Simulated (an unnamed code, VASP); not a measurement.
## IrO: VASP beside the unnamed code

```
Ir O
1.0
     0.00000    2.60269    2.60269
     2.60269    0.00000    2.60269
     2.60269    2.60269    0.00000
Ir O
1 1
Direct
  0.00000 0.00000 0.00000
  0.25000 0.25000 0.25000
```

Alike in both runs: task single point; functional PBE; k mesh 16 × 16 × 16; occupations gaussian, width 0.1 eV; collinear spin.

|  | VASP | unnamed code |
| --- | --- | --- |
| version | VASP 6.6.1 | unnamed code |
| potentials or method | VASP PAW PBE potentials, release 64 (Ir, O) | scalar-relativistic, plane waves, PAW |
| plane-wave cutoff (eV) | 520 | 420 |
| valence electrons in the cell | 15 | 23 |

The unnamed code gave:

```
gap on the k mesh at the Fermi level (eV) : none
pressure (GPa)                            : -24.5
net moment per atom (μB)                  : 0.00
```

Q: What did VASP give for the same quantities?

A: gap on the k mesh at the Fermi level (eV): none; pressure (GPa): -24.4; net moment per atom (μB): 0.00.

A gap of «none» marks a metal or a gap that the smearing closes. With one functional, cell and mesh, what is left measures potentials, basis and numerics. VASP's potentials hold 15 valence electrons a cell and the unnamed code's 23, so a difference there can come from the potentials and not from the codes. The unnamed code's warnings: seeded moment not kept.

Neither program's run includes spin-orbit coupling.

Run times:

|  | VASP | unnamed code |
| --- | --- | --- |
| wall time | not given | 47 s |
| run on | 1 core | 1 thread |
| processor | Intel Xeon Platinum 8259CL (Skylake/Cascade Lake) | Intel Xeon Platinum 8259CL (Skylake/Cascade Lake) |
| launch command | `mpirun -np 1 vasp_std > vasp.out` | `dft run input.yaml --threads 1 --pin off --max-ram 2560MiB --backend cpu --events-out ev --progress --plain --runs-dir out` |

Each run was timed once on a host shared with other jobs, which can slow it. A time includes anything else that the run computed. The unnamed code was a development build.
